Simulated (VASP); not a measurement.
## TaTe: single point with r2SCAN

Crystal: TaTe.

```
CELL_PARAMETERS angstrom
0.00000 2.87947 2.87947
2.87947 0.00000 2.87947
2.87947 2.87947 0.00000
ATOMIC_POSITIONS crystal
Ta 0.50000 0.50000 0.50000
Te 0.00000 0.00000 0.00000
```

| Quantity | Value |
| --- | --- |
| Program | VASP 6.6.1 |
| Task | single point |
| Functional | r2SCAN |
| Potentials or basis | VASP PAW PBE potentials, release 64 (Ta_pv, Te) |
| Cutoff | 550 eV |
| k mesh | 10 × 10 × 10 |
| Occupations | gaussian, width 0.05 eV |
| Spin | collinear spin |
| Starting moments | [0.5, 0.0] μB |
| Dipole correction | no |
| Second try | not_converged |
| Further INCAR settings | ALGO = All; EDIFF = 1e-06; NBANDS = 20 |

```json
{
 "Pressure": "0.3 GPa",
 "Net moment": "2.10 μB per cell",
 "Site moments": "Ta +1.50; Te -0.04 μB",
 "Valence electrons inside the program's atomic spheres": "Ta 8.78; Te 3.54"
}
```

Levels at points of the mesh, in eV from the Fermi level:
Spin up:
```tsv
k point	band 7	band 8	band 9	band 10	band 11	band 12	band 13	band 14
(0.00, 0.00, 0.00)	-1.93	-1.93	-1.93	-1.93	-1.29	-1.29	1.92	6.61
(0.50, 0.00, 0.00)	-5.09	-0.19	-0.19	-0.07	2.07	4.46	4.46	5.16
(0.50, 0.50, 0.00)	-3.76	-3.33	-0.90	-0.45	0.44	0.44	2.44	8.91
```
Spin down:
```tsv
k point	band 5	band 6	band 7	band 8	band 9	band 10
(0.00, 0.00, 0.00)	-1.93	-1.93	-1.93	-0.32	-0.32	-0.32
(0.50, 0.00, 0.00)	-7.53	-4.57	-4.57	1.72	1.72	1.85
(0.50, 0.50, 0.00)	-6.07	-3.66	-3.66	-1.99	0.64	0.87
```

Run time: 2.5 min on 4 MPI ranks on AMD EPYC 9R45 96-Core Processor (Zen 5), on a shared host, peak memory 0.31 GiB a rank.

Caveat: the PAW data sets were made with another functional, which shifts forces and pressure a little; spin-orbit coupling is left out, which moves the levels of the heavy elements.
